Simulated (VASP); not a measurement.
# Al3Pt2 (Cm) in VASP: a series of runs

The runs below take Al3Pt2 through single point, with PBEsol.

Everything below comes from runs of VASP 6.6.1. Logs are shortened: lines on timing, memory, paths and dates and some standing lists are left out, and cuts for length are marked.

**1. The cell of the first run**

It takes space group Cm (No. 8, monoclinic). The conventional cell has a = 7.115 Å, b = 4.108 Å, c = 5.421 Å, α = 90.00°, β = 90.00°, γ = 90.00°. Within 3.2 Å of Al (site symmetry m) lie 6 Pt at 2.39 to 2.68 Å and 6 Al at 2.92 to 3.18 Å. Within 3.4 Å of Al (site symmetry m) lie 5 Pt at 2.57 to 2.81 Å and 6 Al at 2.85 to 3.18 Å. Al (site symmetry m) has 5 Pt at 2.58 to 2.81 Å and 6 Al at 2.85 to 3.12 Å within 3.4 Å. Pt (site symmetry m) has 8 Al at 2.47 to 2.81 Å and 3 Pt at 2.97 Å within 3.3 Å. Pt (site symmetry m) has 8 Al at 2.39 to 2.81 Å and 3 Pt at 2.97 Å within 3.2 Å.

**2. Single point, PBEsol (atoms displaced along a vibrational mode, the cell strained)**

The input, INCAR:

```
SYSTEM = Al3Pt2
PREC     = Accurate       ! precision mode
ENCUT    = 500            ! plane-wave cutoff, eV
EDIFF    = 1E-6           ! SCF threshold, eV
ISMEAR   = 0              ! smearing method
SIGMA    = 0.15           ! smearing width, eV
LREAL    = .FALSE.        ! projectors in reciprocal space
LASPH    = .TRUE.         ! aspherical terms in the spheres
NELM     = 120            ! most SCF steps
ALGO     = Normal         ! electronic algorithm
ISIF     = 2              ! what is computed and relaxed
LWAVE    = .FALSE.        ! write WAVECAR
LCHARG   = .FALSE.        ! write CHGCAR
GGA      = PS             ! functional
NBANDS   = 22             ! bands
GGA_COMPAT= .FALSE.
```

The input, KPOINTS:

```
Automatic mesh
0
G
  12 12 8
  0 0 0
```

The input, POSCAR:

```
Al3Pt2
1.0
    4.1079341251      0.0000000000      0.0000000000
   -2.0539670625      3.5575753094      0.0000000000
    0.0000000000      0.0000000000      5.4213581087
Al Pt
3 2
Direct
   -0.0205071569     -0.0410143138      0.0000000000
    0.3363253148      0.6726506295      0.6465371122
    0.6696586481      0.3393172962      0.3534628878
    0.3343376651      0.6686753302      0.1644702453
    0.6676709984      0.3353419969      0.8355297547
```

Potentials or basis: VASP PAW PBE potentials, release 64 (Al, Pt).

Run with:

```bash
cat potpaw_PBE.64/Al/POTCAR potpaw_PBE.64/Pt/POTCAR > POTCAR
mpirun -np 1 vasp_std > vasp.out
```

OUTCAR:

```text
SYSTEM = Al3Pt2
   PREC = Accurate
   ENCUT = 500
   EDIFF = 1E-6
   ISMEAR = 0
   LREAL = .FALSE.
   LASPH = .TRUE.
   NELM = 120
   ISIF = 2
   GGA = PS

 ion  position               nearest neighbor table
   1  0.979  0.959  0.000-   5 2.39   4 2.47   4 2.47   5 2.61   5 2.61   4 2.68   3 2.92   2 2.99
                             2 2.99   3 3.12   3 3.12   2 3.18
   2  0.336  0.673  0.647-   5 2.57   5 2.59   5 2.59   4 2.61   4 2.81   3 2.85   3 2.85   3 2.85
                             1 2.99   1 2.99   1 3.18
   3  0.670  0.339  0.353-   4 2.58   4 2.58   4 2.60   5 2.61   5 2.81   2 2.85   2 2.85   2 2.85
                             1 2.92   1 3.12   1 3.12
   4  0.334  0.669  0.164-   1 2.47   1 2.47   3 2.58   3 2.58   3 2.60   2 2.61   1 2.68   2 2.81
                             5 2.97   5 2.97   5 2.97
   5  0.668  0.335  0.836-   1 2.39   2 2.57   2 2.59   2 2.59   1 2.61   1 2.61   3 2.61   3 2.81
                             4 2.97   4 2.97   4 2.97

  LATTYP: Found a hexagonal cell.
 ALAT       =     4.1079341251
 C/A-ratio  =     1.3197285895

  Lattice vectors:

 A1 = (   4.1079341251,   0.0000000000,   0.0000000000)
 A2 = (  -2.0539670625,   3.5575753094,   0.0000000000)
 A3 = (   0.0000000000,   0.0000000000,   5.4213581087)

Analysis of symmetry for initial positions (statically):
=====================================================================
 Subroutine PRICEL returns:
 Original cell was already a primitive cell.

 Routine SETGRP: Setting up the symmetry group for a
 hexagonal supercell.

 Subroutine GETGRP returns: Found  2 space group operations
 (whereof  2 operations were pure point group operations)
 out of a pool of 24 trial point group operations.

The static configuration has the point symmetry C_1h.

Analysis of symmetry for dynamics (positions and initial velocities):
=====================================================================
 Subroutine PRICEL returns:
 Original cell was already a primitive cell.

 Routine SETGRP: Setting up the symmetry group for a
 hexagonal supercell.

 Subroutine GETGRP returns: Found  2 space group operations
 (whereof  2 operations were pure point group operations)
 out of a pool of 24 trial point group operations.

The dynamic configuration has the point symmetry C_1h.

 Subroutine INISYM returns: Found  2 space group operations
 (whereof  2 operations are pure point group operations),
 and found     1 'primitive' translations

----------------------------------------------------------------------------------------

                                     Primitive cell

  volume of cell :      79.2293

  direct lattice vectors                    reciprocal lattice vectors
     4.107934125  0.000000000  0.000000000     0.243431362  0.140545163  0.000000000
    -2.053967062  3.557575309  0.000000000     0.000000000  0.281090325  0.000000000
     0.000000000  0.000000000  5.421358109     0.000000000  0.000000000  0.184455625

  length of vectors
     4.107934125  4.107934125  5.421358109     0.281090325  0.281090325  0.184455625

  position of ions in fractional coordinates (direct lattice)
     0.979492843  0.958985686  0.000000000
     0.336325315  0.672650629  0.646537112
     0.669658648  0.339317296  0.353462888
     0.334337665  0.668675330  0.164470245
     0.667670998  0.335341997  0.835529755

  ion indices of the primitive-cell ions
   primitive index   ion index
                 1           1
                 2           2
                 3           3
                 4           4
                 5           5

----------------------------------------------------------------------------------------

 KPOINTS: Automatic mesh

Automatic generation of k-mesh.
 Grid dimensions read from file:
 generate k-points for:   12   12    8

 Generating k-lattice:

  Cartesian coordinates                     Fractional coordinates (reciprocal lattice)
     0.020285947  0.011712097  0.000000000     0.083333333 -0.000000000  0.000000000
     0.000000000  0.023424194  0.000000000     0.000000000  0.083333333  0.000000000
     0.000000000  0.000000000  0.023056953     0.000000000  0.000000000  0.125000000

  Length of vectors
     0.023424194  0.023424194  0.023056953

  Shift w.r.t. Gamma in fractional coordinates (k-lattice)
     0.000000000  0.000000000  0.000000000

 Subroutine IBZKPT returns following result:
 ===========================================

 Found    320 irreducible k-points:

 Following reciprocal coordinates:
            Coordinates               Weight
  0.000000  0.000000  0.000000      1.000000
  0.083333  0.000000  0.000000      4.000000
  0.000000  0.083333  0.000000      2.000000
  0.166667 -0.000000  0.000000      4.000000
  0.000000  0.166667  0.000000      2.000000
  0.250000  0.000000  0.000000      4.000000
[... 16 lines left out ...]
 -0.083333  0.416667  0.000000      4.000000
 -0.416667  0.333333  0.000000      4.000000
 [... further k-points ...]
   k-points           NKPTS =    320   k-points in BZ     NKDIM =    320   number of bands    NBANDS=     22
   number of dos      NEDOS =    301   number of ions     NIONS =      5
   total plane-waves  NPLWV =  36000
   dimension x,y,z NGX =    30 NGY =   30 NGZ =   40
   dimension x,y,z NGXF=    60 NGYF=   60 NGZF=   80
   ions per type =               3   2
   NGX,Y,Z   is equivalent  to a cutoff of  12.14, 12.14, 12.27 a.u.
   NGXF,Y,Z  is equivalent  to a cutoff of  24.28, 24.28, 24.53 a.u.
 SYSTEM =  Al3Pt2
   PREC   = accura    normal or accurate (medium, high low for compatibility)
   ISTART =      0    job   : 0-new  1-cont  2-samecut
   ICHARG =      2    charge: 1-file 2-atom 10-const
   ISPIN  =      1    spin polarized calculation?
   LNONCOLLINEAR =      F non collinear calculations
   LSORBIT =      F    spin-orbit coupling
   LASPH  =      T    aspherical Exc in radial PAW
   ENCUT  =  500.0 eV  36.75 Ry    6.06 a.u.   7.49  7.49  9.88*2*pi/ulx,y,z
   NELM   =    120;   NELMIN=  2; NELMDL= -5     # of ELM steps
   EDIFF  = 0.1E-05   stopping-criterion for ELM
   LREAL  =      F    real-space projection
   EDIFFG = 0.1E-04   stopping-criterion for IOM
   NSW    =      0    number of steps for IOM
   IBRION =     -1    ionic relax: 0-MD 1-quasi-New 2-CG
   NFREE  =      0    steps in history (QN), initial steepest desc. (CG)
   ISIF   =      2    stress and relaxation
   ISYM   =      2    0-nonsym 1-usesym 2-fastsym
   POTIM  = 0.5000    time-step for ionic-motion
   TEBEG  =    0.0;   TEEND  =   0.0 temperature during run
   PSTRESS=    0.0 pullay stress
   NELECT =      29.0000    total number of electrons
   NUPDOWN=      -1.0000    fix difference up-down
   EMIN   =  10.00;   EMAX   =-10.00  energy-range for DOS
   EFERMI =   0.00;   METHOD = LEGACY
   ISMEAR =     0;   SIGMA  =   0.15  broadening in eV -4-tet -1-fermi 0-gaus
   EFERMI_NEDOS =   21; number of points for ismear=-14 and -15
   IALGO  =     38    algorithm
   IMIX   =      4    mixing-type and parameters
     AMIX     =   0.40;   BMIX     =  1.00
     AMIX_MAG =   1.60;   BMIX_MAG =  1.00
  volume/ion in A,a.u.               =      15.85       106.93
  Fermi-wavevector in a.u.,A,eV,Ry     =   1.171059  2.212981 18.658761  1.371380
  Thomas-Fermi vector in A             =   2.307509
   LORBIT       =      0    0 simple, 1 ext, 2 COOP (PROOUT), +10 PAW based schemes
   GGA     = PS    functional components
   LHFCALC =     F    Hartree Fock is set to
   AEXX    =    0.0000 exact exchange contribution
   IVDW    =     0    specifies the selected vdW correction
   LEPSILON=     F    determine dielectric tensor
   LRPA    =     F    only Hartree local field effects (RPA)
 non-spin polarized calculation
 Gauss-broadening in eV      SIGMA  =   0.15
  energy-cutoff  :      500.00
  volume of cell :       79.23
 maximum number of plane-waves:      2035
 NGX is ok and might be reduce to    30
   NGX = 15   NGY = 15   NGZ = 19

 number of electron      29.0000002 magnetization

 Free energy of the ion-electron system (eV)
  ---------------------------------------------------
  ext. energy  EPLUGINS =         0.00000000
  ---------------------------------------------------
  free energy    TOTEN  =       -30.88378079 eV

  energy without entropy =      -30.87204080  energy(sigma->0) =      -30.87791080

 E-fermi :   9.2857     XC(G=0): -11.4094

 val. band max:        9.2783374885   @ k =  -0.1667  -0.0833   0.1250
 cond. band min:       9.2941269975   @ k =  -0.1667  -0.1667   0.2500
 fundamental gap:      0.0157895090
 Fermi energy:         9.2856520133

 k-point     1 :       0.0000    0.0000    0.0000
  band No.  band energies     occupation
      1      -1.9048      2.00000
      2       1.9174      2.00000
      3       3.0553      2.00000
      4       3.2770      2.00000
      5       3.3918      2.00000
      6       3.9757      2.00000
[... 14 lines left out ...]
     21      14.7437      0.00000
     22      15.0214      0.00000

 k-point     2 :       0.0833    0.0000    0.0000
  band No.  band energies     occupation
      1      -1.8123      2.00000
      2       1.9765      2.00000
      3       2.9055      2.00000
      4       3.3222      2.00000
      5       3.5502      2.00000
      6       3.9503      2.00000
[... 14 lines left out ...]
     21      14.7443      0.00000
     22      14.9969      0.00000

 k-point     3 :       0.0000    0.0833    0.0000
  band No.  band energies     occupation
      1      -1.8126      2.00000
      2       1.9750      2.00000
      3       2.9027      2.00000
      4       3.3306      2.00000
      5       3.5496      2.00000
      6       3.9711      2.00000
[... 14 lines left out ...]
     21      14.7417      0.00000
     22      14.9970      0.00000

 k-point     4 :       0.1667   -0.0000    0.0000
  band No.  band energies     occupation
      1      -1.5380      2.00000
      2       2.1308      2.00000
      3       2.6817      2.00000
      4       3.4677      2.00000
      5       3.7417      2.00000
      6       3.9083      2.00000
[... 14 lines left out ...]
     21      14.8246      0.00000
     22      15.0885      0.00000

 k-point     5 :       0.0000    0.1667    0.0000
  band No.  band energies     occupation
      1      -1.5395      2.00000
      2       2.1229      2.00000
      3       2.6841      2.00000
      4       3.4819      2.00000
      5       3.7529      2.00000
      6       3.9211      2.00000
[... 14 lines left out ...]
     21      14.8672      0.00000
     22      15.0688      0.00000

 k-point     6 :       0.2500    0.0000    0.0000
  band No.  band energies     occupation
      1      -1.0934      2.00000
      2       2.2365      2.00000
      3       2.5706      2.00000
      4       3.6065      2.00000
      5       3.7267      2.00000
      6       4.0360      2.00000
[... 14 lines left out ...]
     21      14.9272      0.00000
     22      15.3917      0.00000

 k-point     7 :       0.0000    0.2500    0.0000
  band No.  band energies     occupation
      1      -1.0975      2.00000
      2       2.2149      2.00000
      3       2.5881      2.00000
      4       3.6724      2.00000
      5       3.6914      2.00000
      6       4.0603      2.00000
[... 324 lines left out ...]
      6       4.1077      2.00000
[... 14 lines left out ...]
     21      15.5765      0.00000
     22      15.7816      0.00000

 k-point    21 :      -0.3333    0.2500    0.0000
  band No.  band energies     occupation
      1      -0.7482      2.00000
      2       2.2237      2.00000
      3       2.5597      2.00000
      4       3.5248      2.00000
      5       3.8527      2.00000
      6       4.0869      2.00000
[... 14 lines left out ...]
     21      15.5911      0.00000
     22      15.7876      0.00000

 k-point    22 :       0.3333    0.0833    0.0000
  band No.  band energies     occupation
      1      -0.1086      2.00000
      2       2.0175      2.00000
      3       2.4823      2.00000
      4       3.4995      2.00000
      5       3.9151      2.00000
      6       4.0816      2.00000
[... 14 lines left out ...]
     21      15.8333      0.00000
     22      15.9501      0.00000

 k-point    23 :      -0.0833    0.4167    0.0000
  band No.  band energies     occupation
      1      -0.1216      2.00000
      2       2.0173      2.00000
      3       2.4957      2.00000
      4       3.5187      2.00000
      5       3.9254      2.00000
      6       4.0714      2.00000
[... 14 lines left out ...]
     21      15.8398      0.00000
     22      15.9215      0.00000

 k-point    24 :      -0.4167    0.3333    0.0000
  band No.  band energies     occupation
      1      -0.1055      2.00000
      2       2.0131      2.00000
      3       2.4891      2.00000
      4       3.5008      2.00000
      5       3.8910      2.00000
      6       4.0978      2.00000
[... 14 lines left out ...]
     21      15.8358      0.00000
     22      15.9469      0.00000

 [... further k-points ...]

------------------------ aborting loop because EDIFF is reached ----------------------------------------

  FORCE on cell =-STRESS in cart. coord.  units (eV):
  Direction    XX          YY          ZZ          XY          YZ          ZX
  --------------------------------------------------------------------------------------
  -------------------------------------------------------------------------------------
  Total        2.6454355      3.0732992     -3.5656179      0.0000000      0.2860483      0.0000000
  in kB       53.4960956     62.1483728    -72.1040600      0.0000000      5.7844805      0.0000000
  external PRESSURE =      14.5134695 kB  Pullay stress =       0.0000000 kB

 VOLUME and BASIS-vectors are now :
 -----------------------------------------------------------------------------
  energy-cutoff  :      500.00
  volume of cell :       79.23
      direct lattice vectors                 reciprocal lattice vectors
     4.107934125  0.000000000  0.000000000     0.243431362  0.140545163  0.000000000
    -2.053967062  3.557575309  0.000000000     0.000000000  0.281090325  0.000000000
     0.000000000  0.000000000  5.421358109     0.000000000  0.000000000  0.184455625

 POSITION                                       TOTAL-FORCE (eV/Angst)
 -----------------------------------------------------------------------------------
      2.05397      3.41166      0.00000         0.000000      1.944714      0.027900
      0.00000      2.39301      3.50511        -0.000000     -0.241213     -0.235778
      2.05397      1.20715      1.91625        -0.000000     -0.256960      0.239486
      0.00000      2.37886      0.89165        -0.000000     -0.541399      0.550095
      2.05397      1.19300      4.52971        -0.000000     -0.905143     -0.581703
 -----------------------------------------------------------------------------------
    total drift:                                0.000000     -0.001266      0.000019

  FREE ENERGIE OF THE ION-ELECTRON SYSTEM (eV)
  ---------------------------------------------------
  free  energy   TOTEN  =       -30.8837807886 eV

  energy  without entropy=      -30.8720408034  energy(sigma->0) =      -30.87791080
```

Run time: 6.9 min. Hardware: 1 thread of Oxide Virtual Turin-like, shared host; peak memory 0.5 GiB.

What came out:

```
Free energy            : -30.8838 eV
Pressure               : 1.5 GPa
Largest force          : 1.945 eV/Å
Band gap on the k mesh : zero (an odd number of electrons rules out a gap without spin polarisation)
```

Forces in eV/Å, atoms in the order of the input:
```
Al   0.000  1.945  0.028
Al   0.000 -0.241 -0.236
Al   0.000 -0.257  0.239
Pt   0.000 -0.541  0.550
Pt   0.000 -0.905 -0.582
```

Caveat: the cell differs from its parent crystal (atoms displaced along a vibrational mode, the cell strained); the stress differs along the axes, from -7 to 6 GPa; the PAW data sets were made with another functional, which shifts forces and pressure a little; spin-orbit coupling is left out, which moves the levels of the heavy elements.

**3. Single point, PBEsol (atoms displaced along a vibrational mode, the cell strained)**

The input, INCAR:

```
PREC = Accurate
ENCUT = 500
EDIFF = 1E-6
ISMEAR = 0
SIGMA = 0.15
LREAL = False
LASPH = True
NELM = 120
ALGO = Normal
ISIF = 2
LWAVE = False
LCHARG = False
GGA = PS
NBANDS = 22
GGA_COMPAT = False
```

The input, KPOINTS:

```
regular mesh
0
Gamma
  12 12 8
```

The input, POSCAR:

```
Al3Pt2
1.0
    4.3043612214      0.0000000000      0.0000000000
   -2.1521806107      3.7276861648      0.0000000000
    0.0000000000      0.0000000000      4.9375949985
Al Pt
3 2
Direct
   -0.0341785948     -0.0683571896      0.0000000000
    0.3383199690      0.6766399381      0.6465371122
    0.6716533024      0.3433066048      0.3534628878
    0.3350072196      0.6700144392      0.1644702453
    0.6683405530      0.3366811059      0.8355297547
```

Potentials or basis: VASP PAW PBE potentials, release 64 (Al, Pt).

Run with:

```bash
cat potpaw_PBE.64/Al/POTCAR potpaw_PBE.64/Pt/POTCAR > POTCAR
mpirun -np 1 vasp_std > vasp.out
```

It took 12 min on 1 thread of Oxide Virtual Turin-like, shared host; peak memory 0.5 GiB.

The run converged. Its results:

```yaml
Free_energy: -30.6224 eV
Pressure: 4.4 GPa
Largest_force: 2.716 eV/Å
Band_gap_on_the_k_mesh: zero (an odd number of electrons rules out a gap without spin polarisation)
```

Forces in eV/Å, atoms in the order of the input:
```
Al   0.000  2.715  0.091
Al   0.000 -0.358  0.316
Al   0.000 -0.447 -0.290
Pt   0.000 -0.505 -0.409
Pt   0.000 -1.405  0.292
```

Stress tensor (GPa, compression positive):
```
-2.45  0.00  0.00
 0.00  0.24  1.11
 0.00  1.11 15.45
```

Levels at points of the mesh, in eV from the Fermi level:
```
           k point  band 12  band 13  band 14  band 15  band 16  band 17  band 18  band 19
(0.00, 0.00, 0.00)    -2.45    -1.92     1.07     1.13     2.64     3.85     3.95     3.98
(0.50, 0.00, 0.00)    -2.64    -2.41    -1.85    -1.43     1.88     2.59     3.14     4.47
(0.00, 0.50, 0.00)    -2.65    -2.41    -1.89    -1.40     1.94     2.58     3.10     4.41
(0.00, 0.00, 0.50)    -3.00     1.91     2.25     2.27     2.77     2.95     3.34     3.92
(0.50, 0.00, 0.50)    -3.01    -2.82    -1.56    -0.28     2.15     2.32     3.19     6.09
(0.00, 0.50, 0.50)    -2.99    -2.78    -1.56    -0.36     2.21     2.24     3.26     6.17
```

Caveat: the cell differs from its parent crystal (atoms displaced along a vibrational mode, the cell strained); the stress differs along the axes, from -2 to 15 GPa; the PAW data sets were made with another functional, which shifts forces and pressure a little; spin-orbit coupling is left out, which moves the levels of the heavy elements.
